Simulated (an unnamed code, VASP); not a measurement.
# TiNi: VASP beside the unnamed code

```
CELL_PARAMETERS angstrom
2.69883 0.00000 0.00000
0.00000 2.69883 0.00000
0.00000 0.00000 3.53301
ATOMIC_POSITIONS crystal
Ni 0.00000 0.00000 0.00000
Ti 0.50000 0.50000 0.50000
```

Change from the starting cell: volume scaled by 0.96.

Alike in both runs: task single point; functional PBEsol; k mesh 10 × 10 × 8; occupations fermi-dirac, width 0.05 eV; collinear spin.

```csv
,VASP,unnamed code
version,VASP 6.6.1,unnamed code
potentials or method,"VASP PAW PBE potentials, release 64 (Ni, Ti_sv), cutoff 520 eV","all-electron LAPW, scalar-relativistic"
```

```tsv
	VASP	unnamed code	unnamed code less VASP
gap on the k mesh at the Fermi level (eV)	none	none	-
pressure (GPa)	0.2	0.3	+0.09
traceless stress, the component that is largest in VASP (GPa)	-1.23	-1.07	+0.160
net moment per atom (μB)	0.00	0.00	0.000
```

VASP's potentials were made for PBE, not for PBEsol. A gap of «none» marks a metal or a gap that the smearing closes. The unnamed code ran all-electron here, and VASP with PAW potentials.

Cost of the runs:

- unnamed code: 38 s of wall time on 2 threads of an Arm Neoverse V1, started by `dft run input.yaml --threads 2 --pin off --max-ram 6144MiB --backend cpu --events-out ev --progress --plain --runs-dir out`.

Each run was timed once on a shared host, so it is rough. A run may also have computed things that aren't shown. The unnamed code was a development build.
